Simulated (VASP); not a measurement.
# Co (P6_3/mmc) in VASP: further runs, part 3 of 3

VASP 6.6.1. The steps go on from the part before.

### 4 Relaxation of cell and atoms, PBEsol, collinear spin, ferromagnetic start, target pressure 10 GPa, at which the enthalpy is minimised

Input file INCAR:

```
PREC = Accurate ; ENCUT = 600
EDIFF = 1E-7 ; ISMEAR = -1
SIGMA = 0.05 ; LREAL = False
LASPH = True ; NELM = 150
ALGO = Normal ; ISIF = 3
LWAVE = False ; LCHARG = False
ISPIN = 2 ; MAGMOM = 2 2 2 2
LORBIT = 11 ; LMAXMIX = 4
GGA = PS ; IBRION = 2
NSW = 80 ; EDIFFG = -0.005
PSTRESS = 100.0
```

Input file KPOINTS:

```
regular mesh
0
Gamma
  12 12 4
```

Input file POSCAR:

```
Co
1.0
    2.4705617809      0.0000000000      0.0000000000
   -1.2352808905      2.1395692639      0.0000000000
    0.0000000000      0.0000000000      8.0882338000
Co
4
Direct
    0.6666666667      0.3333333333      0.7500000000
    0.0000000000      0.0000000000      0.5000000000
    0.3333333333      0.6666666667      0.2500000000
    0.0000000000      0.0000000000      0.0000000000
```

Potentials or basis: VASP PAW PBE potentials, release 64 (Co).

Started as:

```sh
$ cat potpaw_PBE.64/Co/POTCAR > POTCAR
$ mpirun -np 1 vasp_std > vasp.out
```

OUTCAR:

```text
PREC = Accurate
   ENCUT = 600
   EDIFF = 1E-7
   ISMEAR = -1
   LREAL = False
   LASPH = True
   NELM = 150
   ISIF = 3
   ISPIN = 2
   LORBIT = 11
   GGA = PS
   IBRION = 2
   NSW = 80
   EDIFFG = -0.005
   PSTRESS = 100.0

 ion  position               nearest neighbor table
   1  0.667  0.333  0.750-   2 2.47   4 2.47   2 2.47   4 2.47   2 2.47   4 2.47
   2  0.000  0.000  0.500-   1 2.47   3 2.47   1 2.47   3 2.47   1 2.47   3 2.47
   3  0.333  0.667  0.250-   2 2.47   4 2.47   2 2.47   4 2.47   2 2.47   4 2.47
   4  0.000  0.000  0.000-   1 2.47   3 2.47   1 2.47   3 2.47   1 2.47   3 2.47

  LATTYP: Found a hexagonal cell.
 ALAT       =     2.4705617809
 C/A-ratio  =     3.2738439745

  Lattice vectors:

 A1 = (   2.4705617809,   0.0000000000,   0.0000000000)
 A2 = (  -1.2352808905,   2.1395692639,   0.0000000000)
 A3 = (   0.0000000000,   0.0000000000,   8.0882338000)

Analysis of symmetry for initial positions (statically):
=====================================================================
 Subroutine PRICEL returns:
 Original cell was already a primitive cell.

 Routine SETGRP: Setting up the symmetry group for a
 hexagonal supercell.

 Subroutine GETGRP returns: Found 24 space group operations
 (whereof 12 operations were pure point group operations)
 out of a pool of 24 trial point group operations.

The static configuration has the point symmetry D_3d.
 The point group associated with its full space group is D_6h.

Analysis of symmetry for dynamics (positions and initial velocities):
=====================================================================
 Subroutine PRICEL returns:
 Original cell was already a primitive cell.

 Routine SETGRP: Setting up the symmetry group for a
 hexagonal supercell.

 Subroutine GETGRP returns: Found 24 space group operations
 (whereof 12 operations were pure point group operations)
 out of a pool of 24 trial point group operations.

The dynamic configuration has the point symmetry D_3d.
 The point group associated with its full space group is D_6h.

Analysis of structural, dynamic, and magnetic symmetry:
=====================================================================
 Subroutine PRICEL returns:
 Original cell was already a primitive cell.

 Routine SETGRP: Setting up the symmetry group for a
 hexagonal supercell.

 Subroutine GETGRP returns: Found 24 space group operations
 (whereof 12 operations were pure point group operations)
 out of a pool of 24 trial point group operations.

The overall configuration has the point symmetry D_3d.
 The point group associated with its full space group is D_6h.

 Subroutine INISYM returns: Found 24 space group operations
 (whereof 12 operations are pure point group operations),
 and found     1 'primitive' translations

----------------------------------------------------------------------------------------

                                     Primitive cell

  volume of cell :      42.7539

  direct lattice vectors                    reciprocal lattice vectors
     2.470561781  0.000000000  0.000000000     0.404766239  0.233691897  0.000000000
[... 74 lines left out ...]
   total plane-waves  NPLWV =  28000
   dimension x,y,z NGX =    20 NGY =   20 NGZ =   70
   dimension x,y,z NGXF=    40 NGYF=   40 NGZF=  140
   ions per type =               4
   NGX,Y,Z   is equivalent  to a cutoff of  13.46, 13.46, 14.39 a.u.
   NGXF,Y,Z  is equivalent  to a cutoff of  26.92, 26.92, 28.78 a.u.
 SYSTEM =  unknown system
   PREC   = accura    normal or accurate (medium, high low for compatibility)
   ISTART =      0    job   : 0-new  1-cont  2-samecut
   ICHARG =      2    charge: 1-file 2-atom 10-const
   ISPIN  =      2    spin polarized calculation?
   LNONCOLLINEAR =      F non collinear calculations
   LSORBIT =      F    spin-orbit coupling
   LASPH  =      T    aspherical Exc in radial PAW
   ENCUT  =  600.0 eV  44.10 Ry    6.64 a.u.   4.93  4.93 16.15*2*pi/ulx,y,z
   NELM   =    150;   NELMIN=  2; NELMDL= -5     # of ELM steps
   EDIFF  = 0.1E-06   stopping-criterion for ELM
   LREAL  =      F    real-space projection
   EDIFFG = -.5E-02   stopping-criterion for IOM
   NSW    =     80    number of steps for IOM
   IBRION =      2    ionic relax: 0-MD 1-quasi-New 2-CG
   NFREE  =      1    steps in history (QN), initial steepest desc. (CG)
   ISIF   =      3    stress and relaxation
   ISYM   =      2    0-nonsym 1-usesym 2-fastsym
   POTIM  = 0.5000    time-step for ionic-motion
   TEBEG  =    0.0;   TEEND  =   0.0 temperature during run
   PSTRESS=  100.0 pullay stress
   NELECT =      36.0000    total number of electrons
   NUPDOWN=      -1.0000    fix difference up-down
   EMIN   =  10.00;   EMAX   =-10.00  energy-range for DOS
   EFERMI =   0.00;   METHOD = LEGACY
   ISMEAR =    -1;   SIGMA  =   0.05  broadening in eV -4-tet -1-fermi 0-gaus
   EFERMI_NEDOS =   21; number of points for ismear=-14 and -15
   IALGO  =     38    algorithm
   IMIX   =      4    mixing-type and parameters
     AMIX     =   0.40;   BMIX     =  1.00
     AMIX_MAG =   1.60;   BMIX_MAG =  1.00
  volume/ion in A,a.u.               =      10.69        72.13
  Fermi-wavevector in a.u.,A,eV,Ry     =   1.545908  2.921343 32.515647  2.389833
  Thomas-Fermi vector in A             =   2.651220
   LORBIT       =     11    0 simple, 1 ext, 2 COOP (PROOUT), +10 PAW based schemes
   GGA     = PS    functional components
   LHFCALC =     F    Hartree Fock is set to
   AEXX    =    0.0000 exact exchange contribution
   IVDW    =     0    specifies the selected vdW correction
   LEPSILON=     F    determine dielectric tensor
   LRPA    =     F    only Hartree local field effects (RPA)
 conjugate gradient relaxation of ions
 spin polarized calculation
  energy-cutoff  :      600.00
  volume of cell :       42.75
 maximum number of plane-waves:      1473
 NGX is ok and might be reduce to    20

--------------------------------------- Ionic step        1  -------------------------------------------

 number of electron      36.0000003 magnetization       6.5504620

 Free energy of the ion-electron system (eV)
  ---------------------------------------------------
  ext. energy  EPLUGINS =         0.00000000
  ---------------------------------------------------
  free energy    TOTEN  =       -30.88729194 eV

  energy without entropy =      -30.85239758  energy(sigma->0) =      -30.86984476

------------------------ aborting loop because EDIFF is reached ----------------------------------------

  FORCE on cell =-STRESS in cart. coord.  units (eV):
  Direction    XX          YY          ZZ          XY          YZ          ZX
  --------------------------------------------------------------------------------------
  -------------------------------------------------------------------------------------
  Total       -1.4135118     -1.4135118     -2.4515481      0.0000000     -0.0000000      0.0000000
  in kB      -52.9705205    -52.9705205    -91.8703227      0.0000000     -0.0000000      0.0000000
  external PRESSURE =    -165.9371212 kB  Pullay stress =     100.0000000 kB
[... 307 lines left out ...]
--------------------------------------- Ionic step        9  -------------------------------------------

 number of electron      35.9999996 magnetization       6.1787348

 Free energy of the ion-electron system (eV)
  ---------------------------------------------------
  ext. energy  EPLUGINS =         0.00000000
  ---------------------------------------------------
  free energy    TOTEN  =       -30.87102678 eV

  energy without entropy =      -30.83778704  energy(sigma->0) =      -30.85440691

 E-fermi :  11.3856     XC(G=0): -14.0907

 val. band max:       11.3842385717   @ k =   0.2500   0.1667   0.2500
 cond. band min:      11.4025970257   @ k =   0.4167   0.1667   0.0000
 fundamental gap:      0.0183584539
 Fermi energy:        11.3856118020

 spin component 1

 k-point     1 :       0.0000    0.0000    0.0000
  band No.  band energies     occupation
      1       1.8374      1.00000
      2       4.1933      1.00000
      3       4.2159      1.00000
      4       5.7771      1.00000
      5       8.2228      1.00000
      6       8.2573      1.00000
[... 685 lines left out ...]
     25      20.5064      0.00000
     26      21.8366      0.00000

 [... further k-points ...]

 spin component 2

 k-point     1 :       0.0000    0.0000    0.0000
  band No.  band energies     occupation
      1       1.9246      1.00000
      2       4.3612      1.00000
      3       4.3667      1.00000
      4       6.6805      1.00000
      5       9.5004      1.00000
      6       9.5516      1.00000
[... 722 lines left out ...]
  energy  without entropy=      -30.8377870399  energy(sigma->0) =      -30.85440691

  enthalpy is  TOTEN    =       -28.3833798839 eV   P V=        2.4876469003

 reached required accuracy - stopping structural energy minimisation

 total charge

# of ion       s       p       d       tot
------------------------------------------
    1        0.527   0.606   7.316   8.449
    2        0.527   0.602   7.324   8.454
    3        0.527   0.606   7.316   8.449
    4        0.527   0.602   7.324   8.454
--------------------------------------------------
tot          2.109   2.417  29.281  33.806

 magnetization (x)

# of ion       s       p       d       tot
------------------------------------------
    1       -0.015  -0.049   1.618   1.554
    2       -0.015  -0.047   1.595   1.533
    3       -0.015  -0.049   1.618   1.554
    4       -0.015  -0.047   1.595   1.533
--------------------------------------------------
tot         -0.060  -0.192   6.425   6.173
```

CONTCAR:

```text
Co
   1.00000000000000
     2.4216705005219961   -0.0000000000018394   -0.0000000000000000
    -1.2108352503116013    2.0972281730709725    0.0000000000000000
     0.0000000000000000   -0.0000000000000000    7.8476311766222349
  Co
     4
Direct
     0.6666666667000030    0.3333333332999970    0.7500000000000000
     0.0000000000000000    0.0000000000000000    0.5000000000000000
     0.3333333332999970    0.6666666667000030    0.2500000000000000
     0.0000000000000000    0.0000000000000000    0.0000000000000000

  0.00000000E+00  0.00000000E+00  0.00000000E+00
  0.00000000E+00  0.00000000E+00  0.00000000E+00
  0.00000000E+00  0.00000000E+00  0.00000000E+00
  0.00000000E+00  0.00000000E+00  0.00000000E+00
```

It took 10 min on 1 thread of AMD EPYC 9R45 (Zen 5), shared host; peak memory 0.24 GiB.

What came out:

- Free energy: -30.8710 eV
- Relaxed volume: 9.96 Å³/atom
- Relaxed cell: a = 2.422 Å, b = 2.422 Å, c = 7.848 Å, α = 90.00°, β = 90.00°, γ = 120.00°
- Space group after relaxing (to 0.1 Å): P6_3/mmc (No. 194)
- Energy change on relaxing (the run minimises the enthalpy): +4.1 meV/atom
- Ionic steps: 9
- Pressure after relaxing: 10.0 GPa
- Net moment: 6.18 μB per cell
- Site moments: Co +1.55, +1.53 (each value once) μB
- Valence electrons inside the program's atomic spheres: Co 8.45

Step by step:
```tsv
step	energy change (eV)	largest force (eV/Å)	pressure (GPa)	volume (Å³)
1	0.0000	0.0000	-6.59	42.75
2	0.5880	0.0000	43.85	36.26
3	0.0134	0.0000	9.50	39.91
4	0.0177	0.0000	10.06	39.84
5	0.0213	0.0000	10.46	39.79
6	0.0198	0.0000	10.42	39.80
7	0.0198	0.0000	10.40	39.80
8	0.0119	0.0000	9.53	39.93
9	0.0163	0.0000	10.00	39.86
```

Final structure:
```
Co
1.0
     2.42167    0.00000    0.00000
    -1.21084    2.09723    0.00000
     0.00000    0.00000    7.84763
Co
4
Direct
  0.66667 0.33333 0.75000
  0.00000 0.00000 0.50000
  0.33333 0.66667 0.25000
  0.00000 0.00000 0.00000
```

Levels at points of the mesh, in eV from the Fermi level:
Spin up:
```csv
k point,band 18,band 19,band 20,band 21,band 22,band 23,band 24,band 25
"(0.00, 0.00, 0.00)",-1.42,-1.42,-1.05,-1.05,-0.60,-0.60,-0.27,7.06
"(0.50, 0.00, 0.00)",-0.37,-0.34,-0.32,0.23,1.41,2.77,3.41,7.67
"(0.00, 0.00, 0.50)",-1.58,-1.58,-1.58,-0.80,-0.80,-0.80,-0.80,10.13
"(0.50, 0.00, 0.50)",-0.53,-0.38,-0.38,1.42,1.42,3.06,3.06,8.00
```
Spin down:
```
           k point  band 12  band 13  band 14  band 15  band 16  band 17
(0.00, 0.00, 0.00)    -1.00    -1.00    -0.94    -0.94    -0.22    -0.03
(0.50, 0.00, 0.00)    -0.19    -0.16     0.54     1.24     1.27     1.31
(0.00, 0.00, 0.50)    -1.24    -1.11    -1.11    -1.11    -1.11     0.18
(0.50, 0.00, 0.50)    -0.96    -0.27    -0.27     0.86     0.86     1.26
```

Caveat: the cell is relaxed towards a set pressure, so the run minimises the enthalpy, not the energy; the PAW data sets were made with another functional, which shifts forces and pressure a little.

### 5 Single point, PBEsol, collinear spin, ferromagnetic start

This run uses another cell than the first one, of 9.41 Å³/atom.

Input file INCAR:

```
SYSTEM = Co
  ALGO = Normal
  EDIFF = 1E-6
  ENCUT = 520
  GGA = PS
  ISIF = 2
  ISMEAR = -1
  ISPIN = 2
  LASPH = .TRUE.
  LCHARG = .FALSE.
  LMAXMIX = 4
  LORBIT = 11
  LREAL = .FALSE.
  LWAVE = .FALSE.
  MAGMOM = 2 2 2 2
  NBANDS = 30
  NELM = 150
  PREC = Accurate
  SIGMA = 0.05
```

Input file KPOINTS:

```
k-points
0
G
  12 12 4
  0 0 0
```

Input file POSCAR:

```
Co
1.0
    2.3752110539      0.0000000000      0.0000000000
   -1.1876055270      2.0569931120      0.0000000000
    0.0000000000      0.0000000000      7.7079048617
Co
4
Direct
    0.6666666667      0.3333333333      0.7500000000
    0.0000000000      0.0000000000      0.5000000000
    0.3333333333      0.6666666667      0.2500000000
    0.0000000000      0.0000000000      0.0000000000
```

Started as:

```sh
$ cat potpaw_PBE.64/Co/POTCAR > POTCAR
$ mpirun -np 1 vasp_std > vasp.out
```

Run time: 2.7 min. Hardware: 1 thread of Intel Xeon 6975P-C (Granite Rapids), shared host; peak memory 0.21 GiB.

The run converged. Its results:

- Free energy: -30.6117 eV
- Pressure: 28.7 GPa
- Net moment: 5.96 μB per cell
- Site moments: Co +1.49, +1.47 (each value once) μB
- Valence electrons inside the program's atomic spheres: Co 8.59

Levels at points of the mesh, in eV from the Fermi level:
Spin up:
| k point | band 19 | band 20 | band 21 | band 22 | band 23 | band 24 |
| --- | --- | --- | --- | --- | --- | --- |
| (0.00, 0.00, 0.00) | -1.37 | -0.98 | -0.98 | -0.49 | -0.49 | -0.31 |
| (0.50, 0.00, 0.00) | -0.20 | -0.17 | 0.26 | 1.50 | 3.05 | 3.71 |
| (0.00, 0.00, 0.50) | -1.55 | -1.55 | -0.71 | -0.71 | -0.71 | -0.71 |
| (0.50, 0.00, 0.50) | -0.24 | -0.24 | 1.60 | 1.60 | 3.31 | 3.31 |
Spin down:
| k point | band 12 | band 13 | band 14 | band 15 | band 16 | band 17 |
| --- | --- | --- | --- | --- | --- | --- |
| (0.00, 0.00, 0.00) | -1.12 | -1.12 | -1.06 | -1.06 | -0.23 | -0.07 |
| (0.50, 0.00, 0.00) | -0.24 | -0.20 | 0.58 | 1.31 | 1.34 | 1.38 |
| (0.00, 0.00, 0.50) | -1.38 | -1.24 | -1.24 | -1.24 | -1.24 | 0.16 |
| (0.50, 0.00, 0.50) | -1.04 | -0.30 | -0.30 | 0.89 | 0.89 | 1.33 |

Caveat: the cell stands under pressure; the PAW data sets were made with another functional, which shifts forces and pressure a little.

### 6 Summary

| task | level | cell | cutoff (eV) | gap on the mesh (eV) | pressure (GPa) | moment (μB) |
| --- | --- | --- | --- | --- | --- | --- |
| single point | PBEsol+D3(BJ) | a = 2.471, b = 2.471, c = 8.088 Å, angles 90.0, 90.0, 120.0°, 4 atoms | 520 | none | -12.4 | 6.55 |
| single point | revPBE | a = 2.471, b = 2.471, c = 8.088 Å, angles 90.0, 90.0, 120.0°, 4 atoms | 520 | none | 8.2 | 6.61 |
| relaxation of cell and atoms | PBEsol | relaxed to 10 GPa from a = 2.471, b = 2.471, c = 8.088 Å, angles 90.0, 90.0, 120.0°, 4 atoms | 600 | none | 10.0 | 6.18 |
| single point | PBEsol | a = 2.375, b = 2.375, c = 7.708 Å, angles 90.0, 90.0, 120.0°, 4 atoms | 520 | none | 28.7 | 5.96 |

Alike in all rows: potentials or basis VASP PAW PBE potentials, release 64 (Co); spin collinear, ferromagnetic start; k mesh 12 × 12 × 4; smearing fermi-dirac 0.05 eV.

Caveats: the PAW data sets were made with another functional, which shifts forces and pressure a little; the cell stands under pressure (at least some runs); the cell stands under tension (at least some runs); the cell is relaxed towards a set pressure, so the run minimises the enthalpy, not the energy (at least some runs).

Total energies depend on the potentials used, so only differences within one code and one set of settings carry meaning.
